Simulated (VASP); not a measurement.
# Cu (Fm-3m) in VASP: single point with r2SCAN

Aim: the single point of Cu with r2SCAN.

Program: VASP 6.6.1. These are calculated values, not measurements. Logs are shortened: lines on timing, memory, paths and dates and some standing lists are left out, and cuts for length are marked.

## 1. The cell of the first run

The structure is cubic, space group Fm-3m (No. 225). The conventional cell has a = 3.610 Å, b = 3.610 Å, c = 3.610 Å, α = 90.00°, β = 90.00°, γ = 90.00°. Cu (site symmetry m-3m) has 12 Cu at 2.55 Å within 3.4 Å.

## 2. Single point, r2SCAN

The input, POSCAR:

```
Cu
1.0
    0.0000000000      1.8050015219      1.8050015219
    1.8050015219      0.0000000000      1.8050015219
    1.8050015219      1.8050015219      0.0000000000
Cu
1
Direct
    0.0000000000      0.0000000000      0.0000000000
```

The input, INCAR.step1:

```
PREC = Accurate
ENCUT = 660
ISMEAR = -1
SIGMA = 0.1
LREAL = False
LASPH = True
NELM = 120
NBANDS = 12
GGA = PE
ALGO = Normal
EDIFF = 1E-5
LWAVE = True
LCHARG = False
GGA_COMPAT = False
```

The input, INCAR.step2:

```
PREC = Accurate
ENCUT = 660
EDIFF = 1E-6
ISMEAR = -1
SIGMA = 0.1
LREAL = False
LASPH = True
NELM = 120
ALGO = Normal
ISIF = 2
LWAVE = False
LCHARG = False
METAGGA = R2SCAN
LMIXTAU = True
NBANDS = 12
ISTART = 1
GGA_COMPAT = False
```

The input, KPOINTS:

```
regular mesh
0
Gamma
  16 16 16
```

Potentials or basis: VASP PAW PBE potentials, release 64 (Cu).

Command:

```
$ cat potpaw_PBE.64/Cu/POTCAR > POTCAR
$ cp INCAR.step1 INCAR
$ mpirun -np 1 vasp_std > vasp.out
$ cp INCAR.step2 INCAR
$ mpirun -np 1 vasp_std > vasp.out
```

OUTCAR:

```text
PREC = Accurate
   ENCUT = 660
   EDIFF = 1E-6
   ISMEAR = -1
   LREAL = False
   LASPH = True
   NELM = 120
   ISIF = 2
   METAGGA = R2SCAN
   ISTART = 1

 ion  position               nearest neighbor table
   1  0.000  0.000  0.000-

  LATTYP: Found a face centered cubic cell.
 ALAT       =     3.6100030438

  Lattice vectors:

 A1 = (   0.0000000000,   1.8050015219,   1.8050015219)
 A2 = (   1.8050015219,   0.0000000000,   1.8050015219)
 A3 = (   1.8050015219,   1.8050015219,   0.0000000000)

Analysis of symmetry for initial positions (statically):
=====================================================================
 Subroutine PRICEL returns:
 Original cell was already a primitive cell.

 Routine SETGRP: Setting up the symmetry group for a
 face centered cubic supercell.

 Subroutine GETGRP returns: Found 48 space group operations
 (whereof 48 operations were pure point group operations)
 out of a pool of 48 trial point group operations.

The static configuration has the point symmetry O_h .

Analysis of symmetry for dynamics (positions and initial velocities):
=====================================================================
 Subroutine PRICEL returns:
 Original cell was already a primitive cell.

 Routine SETGRP: Setting up the symmetry group for a
 face centered cubic supercell.

 Subroutine GETGRP returns: Found 48 space group operations
 (whereof 48 operations were pure point group operations)
 out of a pool of 48 trial point group operations.

The dynamic configuration has the point symmetry O_h .

 Subroutine INISYM returns: Found 48 space group operations
 (whereof 48 operations are pure point group operations),
 and found     1 'primitive' translations

----------------------------------------------------------------------------------------

                                     Primitive cell

  volume of cell :      11.7615

  direct lattice vectors                    reciprocal lattice vectors
     0.000000000  1.805001522  1.805001522    -0.277008077  0.277008077  0.277008077
     1.805001522  0.000000000  1.805001522     0.277008077 -0.277008077  0.277008077
     1.805001522  1.805001522  0.000000000     0.277008077  0.277008077 -0.277008077

  length of vectors
     2.552657632  2.552657632  2.552657632     0.479792063  0.479792063  0.479792063

  position of ions in fractional coordinates (direct lattice)
[... 82 lines left out ...]
   NFREE  =      0    steps in history (QN), initial steepest desc. (CG)
   ISIF   =      2    stress and relaxation
   ISYM   =      2    0-nonsym 1-usesym 2-fastsym
   POTIM  = 0.5000    time-step for ionic-motion
   TEBEG  =    0.0;   TEEND  =   0.0 temperature during run
   PSTRESS=    0.0 pullay stress
   NELECT =      11.0000    total number of electrons
   NUPDOWN=      -1.0000    fix difference up-down
   EMIN   =  10.00;   EMAX   =-10.00  energy-range for DOS
   EFERMI =   0.00;   METHOD = LEGACY
   ISMEAR =    -1;   SIGMA  =   0.10  broadening in eV -4-tet -1-fermi 0-gaus
   EFERMI_NEDOS =   21; number of points for ismear=-14 and -15
   IALGO  =     38    algorithm
   IMIX   =      4    mixing-type and parameters
     AMIX     =   0.40;   BMIX     =  1.00
     AMIX_MAG =   1.60;   BMIX_MAG =  1.00
  volume/ion in A,a.u.               =      11.76        79.37
  Fermi-wavevector in a.u.,A,eV,Ry     =   1.600976  3.025406 34.873421  2.563124
  Thomas-Fermi vector in A             =   2.698027
   LORBIT       =      0    0 simple, 1 ext, 2 COOP (PROOUT), +10 PAW based schemes
   METAGGA = R2SCAN    functional components
   LHFCALC =     F    Hartree Fock is set to
   AEXX    =    0.0000 exact exchange contribution
   IVDW    =     0    specifies the selected vdW correction
   LEPSILON=     F    determine dielectric tensor
   LRPA    =     F    only Hartree local field effects (RPA)
 non-spin polarized calculation
  energy-cutoff  :      660.00
  volume of cell :       11.76
 maximum number of plane-waves:       469
 NGX is ok and might be reduce to    24

 number of electron      10.9999997 magnetization

 Free energy of the ion-electron system (eV)
  ---------------------------------------------------
  ext. energy  EPLUGINS =         0.00000000
  ---------------------------------------------------
  free energy    TOTEN  =       -10.82913491 eV

  energy without entropy =      -10.81955206  energy(sigma->0) =      -10.82434349

 E-fermi :   7.4245     XC(G=0): -13.7719

 val. band max:        7.3923883826   @ k =   0.5000   0.1875   0.0625
 cond. band min:       7.4583302646   @ k =   0.5000   0.3125   0.1250
 fundamental gap:      0.0659418819
 Fermi energy:         7.4245190751

 k-point     1 :       0.0000    0.0000    0.0000
  band No.  band energies     occupation
      1      -2.2518      2.00000
      2       4.3009      2.00000
      3       4.3009      2.00000
      4       4.3009      2.00000
      5       5.1213      2.00000
      6       5.1213      2.00000
      7      30.8646      0.00000
      8      33.9307      0.00000
      9      33.9307      0.00000
     10      33.9307      0.00000
     11      36.3185      0.00000
     12      36.3185      0.00000
[... 331 lines left out ...]
 k-point    24 :      -0.0625    0.0625    0.0000
  band No.  band energies     occupation
      1      -1.8584      2.00000
      2       4.2115      2.00000
      3       4.3682      2.00000
      4       4.3817      2.00000
      5       5.0570      2.00000
      6       5.1351      2.00000
      7      28.9017      0.00000
      8      30.2148      0.00000
      9      32.8577      0.00000
     10      34.4827      0.00000
     11      36.5197      0.00000
     12      37.2434      0.00000

 [... further k-points ...]

------------------------ aborting loop because EDIFF is reached ----------------------------------------

  FORCE on cell =-STRESS in cart. coord.  units (eV):
  Direction    XX          YY          ZZ          XY          YZ          ZX
  --------------------------------------------------------------------------------------
  -------------------------------------------------------------------------------------
  Total       -0.2706283     -0.2706283     -0.2706283      0.0000000     -0.0000000      0.0000000
  in kB      -36.8655823    -36.8655823    -36.8655823      0.0000000     -0.0000000      0.0000000
  external PRESSURE =     -36.8655823 kB  Pullay stress =       0.0000000 kB

 VOLUME and BASIS-vectors are now :
 -----------------------------------------------------------------------------
  energy-cutoff  :      660.00
  volume of cell :       11.76
      direct lattice vectors                 reciprocal lattice vectors
     0.000000000  1.805001522  1.805001522    -0.277008077  0.277008077  0.277008077
     1.805001522  0.000000000  1.805001522     0.277008077 -0.277008077  0.277008077
     1.805001522  1.805001522  0.000000000     0.277008077  0.277008077 -0.277008077

 POSITION                                       TOTAL-FORCE (eV/Angst)
 -----------------------------------------------------------------------------------
      0.00000      0.00000      0.00000         0.000000      0.000000      0.000000
 -----------------------------------------------------------------------------------
    total drift:                               -0.000000      0.000000      0.000000

  FREE ENERGIE OF THE ION-ELECTRON SYSTEM (eV)
  ---------------------------------------------------
  free  energy   TOTEN  =       -10.8291349104 eV

  energy  without entropy=      -10.8195520600  energy(sigma->0) =      -10.82434349
```

It took 2.2 min on 1 thread of AMD EPYC (Zen 4), shared host; peak memory 0.13 GiB.

What came out:

- Free energy: -10.8291 eV
- Pressure: -3.7 GPa
- Band gap on the k mesh: zero (an odd number of electrons rules out a gap without spin polarisation)

Levels at points of the mesh, in eV from the Fermi level:
| k point | band 3 | band 4 | band 5 | band 6 | band 7 | band 8 | band 9 | band 10 |
| --- | --- | --- | --- | --- | --- | --- | --- | --- |
| (0.00, 0.00, 0.00) | -3.12 | -3.12 | -2.30 | -2.30 | 23.44 | 26.51 | 26.51 | 26.51 |
| (0.50, 0.00, 0.00) | -3.17 | -1.71 | -1.71 | -1.03 | 4.02 | 21.95 | 23.23 | 23.23 |
| (0.50, 0.50, 0.00) | -1.74 | -1.56 | -1.56 | 1.61 | 7.49 | 13.82 | 13.82 | 18.18 |

Caveat: the cell stands under tension; the PAW data sets were made with another functional, which shifts forces and pressure a little.

The gap in the log of VASP goes by the Fermi energy; the results here count the filled bands.